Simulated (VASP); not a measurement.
# NiH2Cl (R-3m) in VASP: single point with PBE

Aim: the single point of NiH2Cl with PBE.

Everything below comes from runs of VASP 6.6.1. Logs are shortened: lines on timing, memory, paths and dates and some standing lists are left out, and cuts for length are marked.

## (1) The cell of the first run

It takes space group R-3m (No. 166, trigonal). Conventional cell: a = 2.604 Å, b = 2.604 Å, c = 23.604 Å, α = 90.00°, β = 90.00°, γ = 120.00°. Ni (site symmetry -3m) has 6 H at 1.72 Å within 2.3 Å. H (site symmetry 3m) has 3 Ni at 1.72 Å and 3 H at 2.25 Å within 2.3 Å. Cl (site symmetry -3m) has 6 Cl at 2.60 Å and 6 H at 3.44 Å within 3.5 Å.

The cell was generated, and may not be a known phase.

## (2) Single point, PBE, collinear spin, ferromagnetic start

Contents of INCAR:

```
  PREC = Accurate
  ENCUT = 600
  EDIFF = 1E-6
  ISMEAR = 0
  SIGMA = 0.15
  LREAL = False
  LASPH = True
  NELM = 200
  ALGO = Normal
  ISIF = 2
  LWAVE = False
  LCHARG = True
  ISPIN = 2
  MAGMOM = 2 0 0 0
  LORBIT = 11
  LMAXMIX = 4
  GGA = PE
  LELF = True
  LVHAR = True
  NBANDS = 22
  GGA_COMPAT = False
```

Contents of KPOINTS:

```
Automatic mesh
0
Gamma
  5 5 5
```

Contents of POSCAR:

```
NiH2Cl
1.0
    1.3022274144      0.7518413461      7.8681372133
   -1.3022274144      0.7518413461      7.8681372133
    0.0000000000     -1.5036826986      7.8681372127
Ni H Cl
1 2 1
Direct
    0.5000000000      0.5000000000      0.5000000000
    0.2020328074      0.2020328074      0.2020328074
    0.7979671926      0.7979671926      0.7979671926
    0.0000000000      0.0000000000      0.0000000000
```

Potentials or basis: VASP PAW PBE potentials, release 64 (Ni, H, Cl).

Command:

```sh
cat potpaw_PBE.64/Ni/POTCAR potpaw_PBE.64/H/POTCAR potpaw_PBE.64/Cl/POTCAR > POTCAR
mpirun -np 1 vasp_std > vasp.out
```

OUTCAR:

```text
PREC = Accurate
   ENCUT = 600
   EDIFF = 1E-6
   ISMEAR = 0
   LREAL = False
   LASPH = True
   NELM = 200
   ISIF = 2
   ISPIN = 2
   LORBIT = 11
   GGA = PE

 ion  position               nearest neighbor table
   1  0.500  0.500  0.500-   2 1.72   3 1.72   2 1.72   2 1.72   3 1.72   3 1.72
   2  0.202  0.202  0.202-   1 1.72   1 1.72   1 1.72
   3  0.798  0.798  0.798-   1 1.72   1 1.72   1 1.72
   4  0.000  0.000  0.000-

  LATTYP: Found a trigonal (rhomboedric) cell.
 ALAT       =     8.0105333690
 COS(alpha) =     0.9471456428

  Lattice vectors:

 A1 = (   1.3022274144,   0.7518413461,   7.8681372133)
 A2 = (  -1.3022274144,   0.7518413461,   7.8681372133)
 A3 = (   0.0000000000,  -1.5036826986,   7.8681372127)

Analysis of symmetry for initial positions (statically):
=====================================================================
 Subroutine PRICEL returns:
 Original cell was already a primitive cell.

 Routine SETGRP: Setting up the symmetry group for a
 trigonal (rhombohedral) supercell.

 Subroutine GETGRP returns: Found 12 space group operations
 (whereof 12 operations were pure point group operations)
 out of a pool of 12 trial point group operations.

The static configuration has the point symmetry D_3d.

Analysis of symmetry for dynamics (positions and initial velocities):
=====================================================================
 Subroutine PRICEL returns:
 Original cell was already a primitive cell.

 Routine SETGRP: Setting up the symmetry group for a
 trigonal (rhombohedral) supercell.

 Subroutine GETGRP returns: Found 12 space group operations
 (whereof 12 operations were pure point group operations)
 out of a pool of 12 trial point group operations.

The dynamic configuration has the point symmetry D_3d.

Analysis of structural, dynamic, and magnetic symmetry:
=====================================================================
 Subroutine PRICEL returns:
 Original cell was already a primitive cell.

 Routine SETGRP: Setting up the symmetry group for a
 trigonal (rhombohedral) supercell.

 Subroutine GETGRP returns: Found 12 space group operations
 (whereof 12 operations were pure point group operations)
 out of a pool of 12 trial point group operations.

The overall configuration has the point symmetry D_3d.

 Subroutine INISYM returns: Found 12 space group operations
 (whereof 12 operations are pure point group operations),
 and found     1 'primitive' translations

----------------------------------------------------------------------------------------

                                     Primitive cell

  volume of cell :      46.2207

  direct lattice vectors                    reciprocal lattice vectors
     1.302227414  0.751841346  7.868137213     0.383957513  0.221677974  0.042364962
    -1.302227414  0.751841346  7.868137213    -0.383957513  0.221677974  0.042364962
     0.000000000 -1.503682699  7.868137213     0.000000000 -0.443355948  0.042364962

  length of vectors
     8.010533369  8.010533369  8.010533369     0.445375444  0.445375444  0.445375444

  position of ions in fractional coordinates (direct lattice)
     0.500000000  0.500000000  0.500000000
     0.202032807  0.202032807  0.202032807
     0.797967193  0.797967193  0.797967193
     0.000000000  0.000000000  0.000000000

  ion indices of the primitive-cell ions
   primitive index   ion index
                 1           1
                 2           2
                 3           3
                 4           4

----------------------------------------------------------------------------------------

 KPOINTS: Automatic mesh

Automatic generation of k-mesh.
 Grid dimensions read from file:
 generate k-points for:    5    5    5

 Generating k-lattice:

  Cartesian coordinates                     Fractional coordinates (reciprocal lattice)
     0.076791503  0.044335595  0.008472992     0.200000000  0.000000000 -0.000000000
    -0.076791503  0.044335595  0.008472992     0.000000000  0.200000000 -0.000000000
     0.000000000 -0.088671190  0.008472992    -0.000000000 -0.000000000  0.200000000

  Length of vectors
     0.089075089  0.089075089  0.089075089

  Shift w.r.t. Gamma in fractional coordinates (k-lattice)
     0.000000000  0.000000000  0.000000000

 Subroutine IBZKPT returns following result:
 ===========================================

 Found     19 irreducible k-points:

 Following reciprocal coordinates:
            Coordinates               Weight
  0.000000  0.000000  0.000000      1.000000
  0.200000 -0.000000 -0.000000      6.000000
  0.400000 -0.000000 -0.000000      6.000000
  0.200000  0.200000 -0.000000      6.000000
  0.400000  0.200000  0.000000     12.000000
 -0.400000  0.200000  0.000000     12.000000
[... 11 lines left out ...]
  0.400000  0.400000  0.400000      2.000000
 -0.400000  0.400000  0.400000      6.000000
   k-points           NKPTS =     19   k-points in BZ     NKDIM =     19   number of bands    NBANDS=     22
   number of dos      NEDOS =    301   number of ions     NIONS =      4
   total plane-waves  NPLWV = 262144
   dimension x,y,z NGX =    64 NGY =   64 NGZ =   64
   dimension x,y,z NGXF=   128 NGYF=  128 NGZF=  128
   ions per type =               1   2   1
   NGX,Y,Z   is equivalent  to a cutoff of  13.28, 13.28, 13.28 a.u.
   NGXF,Y,Z  is equivalent  to a cutoff of  26.56, 26.56, 26.56 a.u.
 SYSTEM =  unknown system
   PREC   = accura    normal or accurate (medium, high low for compatibility)
   ISTART =      0    job   : 0-new  1-cont  2-samecut
   ICHARG =      2    charge: 1-file 2-atom 10-const
   ISPIN  =      2    spin polarized calculation?
   LNONCOLLINEAR =      F non collinear calculations
   LSORBIT =      F    spin-orbit coupling
   LASPH  =      T    aspherical Exc in radial PAW
   ENCUT  =  600.0 eV  44.10 Ry    6.64 a.u.  16.00 16.00 16.00*2*pi/ulx,y,z
   NELM   =    200;   NELMIN=  2; NELMDL= -5     # of ELM steps
   EDIFF  = 0.1E-05   stopping-criterion for ELM
   LREAL  =      F    real-space projection
   EDIFFG = 0.1E-04   stopping-criterion for IOM
   NSW    =      0    number of steps for IOM
   IBRION =     -1    ionic relax: 0-MD 1-quasi-New 2-CG
   NFREE  =      0    steps in history (QN), initial steepest desc. (CG)
   ISIF   =      2    stress and relaxation
   ISYM   =      2    0-nonsym 1-usesym 2-fastsym
   POTIM  = 0.5000    time-step for ionic-motion
   TEBEG  =    0.0;   TEEND  =   0.0 temperature during run
   PSTRESS=    0.0 pullay stress
   NELECT =      19.0000    total number of electrons
   NUPDOWN=      -1.0000    fix difference up-down
   EMIN   =  10.00;   EMAX   =-10.00  energy-range for DOS
   EFERMI =   0.00;   METHOD = LEGACY
   ISMEAR =     0;   SIGMA  =   0.15  broadening in eV -4-tet -1-fermi 0-gaus
   EFERMI_NEDOS =   21; number of points for ismear=-14 and -15
   IALGO  =     38    algorithm
   IMIX   =      4    mixing-type and parameters
     AMIX     =   0.40;   BMIX     =  1.00
     AMIX_MAG =   1.60;   BMIX_MAG =  1.00
  volume/ion in A,a.u.               =      11.56        77.98
  Fermi-wavevector in a.u.,A,eV,Ry     =   1.217252  2.300273 20.159797  1.481703
  Thomas-Fermi vector in A             =   2.352579
   LORBIT       =     11    0 simple, 1 ext, 2 COOP (PROOUT), +10 PAW based schemes
   GGA     = PE    functional components
   LHFCALC =     F    Hartree Fock is set to
   AEXX    =    0.0000 exact exchange contribution
   IVDW    =     0    specifies the selected vdW correction
   LEPSILON=     F    determine dielectric tensor
   LRPA    =     F    only Hartree local field effects (RPA)
 spin polarized calculation
 Gauss-broadening in eV      SIGMA  =   0.15
  energy-cutoff  :      600.00
  volume of cell :       46.22
 maximum number of plane-waves:      1558
   NGX = 31   NGY = 31   NGZ = 31

 number of electron      18.9999996 magnetization       0.0052667

 number of electron      18.9999996 magnetization      -0.0286064

 Free energy of the ion-electron system (eV)
  ---------------------------------------------------
  ext. energy  EPLUGINS =         0.00000000
  ---------------------------------------------------
  free energy    TOTEN  =       -13.31810552 eV

  energy without entropy =      -13.27306427  energy(sigma->0) =      -13.29558489

 E-fermi :   2.8360     XC(G=0):  -9.4863

 val. band max:        2.7999034976   @ k =   0.4000   0.2000   0.2000
 cond. band min:       2.8432600544   @ k =   0.2000   0.2000  -0.0000
 fundamental gap:      0.0433565568
 Fermi energy:         2.8360082313

 spin component 1

 k-point     1 :       0.0000    0.0000    0.0000
  band No.  band energies     occupation
      1     -14.7435      1.00000
      2      -6.9343      1.00000
      3      -2.4312      1.00000
      4      -0.6096      1.00000
      5       0.5067      1.00000
      6       0.5067      1.00000
[... 429 lines left out ...]
      4      -1.1392      1.00000
      5       0.4139      1.00000
      6       0.9630      1.00000
[... 13 lines left out ...]
     20      20.9130      0.00000
     21      21.6735      0.00000
 Fermi energy:         2.8360082313

 spin component 2

 k-point     1 :       0.0000    0.0000    0.0000
  band No.  band energies     occupation
      1     -14.7428      1.00000
      2      -6.9411      1.00000
      3      -2.4349      1.00000
      4      -0.6169      1.00000
      5       0.4847      1.00000
      6       0.4847      1.00000
[... 429 lines left out ...]
      4      -1.1399      1.00000
      5       0.3981      1.00000
      6       0.9391      1.00000
[... 13 lines left out ...]
     20      20.9053      0.00000
     21      21.6672      0.00000
 [bands above 21 left out]

------------------------ aborting loop because EDIFF is reached ----------------------------------------

  FORCE on cell =-STRESS in cart. coord.  units (eV):
  Direction    XX          YY          ZZ          XY          YZ          ZX
  --------------------------------------------------------------------------------------
  -------------------------------------------------------------------------------------
  Total        0.1912027      0.1912027      0.1900943      0.0000000     -0.0000000      0.0000000
  in kB        6.6277859      6.6277859      6.5893617      0.0000000     -0.0000000      0.0000000
  external PRESSURE =       6.6149778 kB  Pullay stress =       0.0000000 kB

 VOLUME and BASIS-vectors are now :
 -----------------------------------------------------------------------------
  energy-cutoff  :      600.00
  volume of cell :       46.22
      direct lattice vectors                 reciprocal lattice vectors
     1.302227414  0.751841346  7.868137213     0.383957513  0.221677974  0.042364962
    -1.302227414  0.751841346  7.868137213    -0.383957513  0.221677974  0.042364962
     0.000000000 -1.503682699  7.868137213     0.000000000 -0.443355948  0.042364962

 POSITION                                       TOTAL-FORCE (eV/Angst)
 -----------------------------------------------------------------------------------
      0.00000     -0.00000     11.80221        -0.000000     -0.000000     -0.000000
      0.00000     -0.00000      4.76887         0.000000      0.000000     -0.029995
      0.00000     -0.00000     18.83555         0.000000     -0.000000      0.029995
      0.00000      0.00000      0.00000         0.000000     -0.000000     -0.000000
 -----------------------------------------------------------------------------------
    total drift:                                0.000000      0.000000      0.000000

  FREE ENERGIE OF THE ION-ELECTRON SYSTEM (eV)
  ---------------------------------------------------
  free  energy   TOTEN  =       -13.3181055201 eV

  energy  without entropy=      -13.2730642656  energy(sigma->0) =      -13.29558489

 total charge

# of ion       s       p       d       tot
------------------------------------------
    1        0.424   0.539   8.402   9.364
    2        0.512   0.021   0.000   0.533
    3        0.512   0.021   0.000   0.533
    4        1.656   3.291   0.000   4.948
--------------------------------------------------
tot          3.105   3.872   8.402  15.379

 magnetization (x)

# of ion       s       p       d       tot
------------------------------------------
    1        0.000  -0.002  -0.022  -0.024
    2       -0.001  -0.000   0.000  -0.001
    3       -0.001  -0.000   0.000  -0.001
    4        0.000   0.001   0.000   0.001
--------------------------------------------------
tot         -0.002  -0.002  -0.022  -0.025
```

Run time: 9.9 min. Hardware: 1 thread of Intel Xeon 8481C, shared host; peak memory 0.75 GiB.

What came out:

```yaml
Free_energy: -13.3181 eV
Pressure: 0.7 GPa
Largest_force: 0.030 eV/Å
Net_moment: -0.03 μB per cell
Site_moments: Ni -0.02; H -0.00; Cl +0.00 μB
Valence_electrons_inside_the_program's_atomic_spheres: Ni 9.36; H 0.53; Cl 4.95
```

Forces on the atoms (eV/Å):
```
Ni   0.000  0.000  0.000
H    0.000  0.000 -0.030
H    0.000  0.000  0.030
Cl   0.000  0.000  0.000
```

Caveat: the k points lie up to 0.56 Å⁻¹ apart; the moments typed at the start vanished in this run.
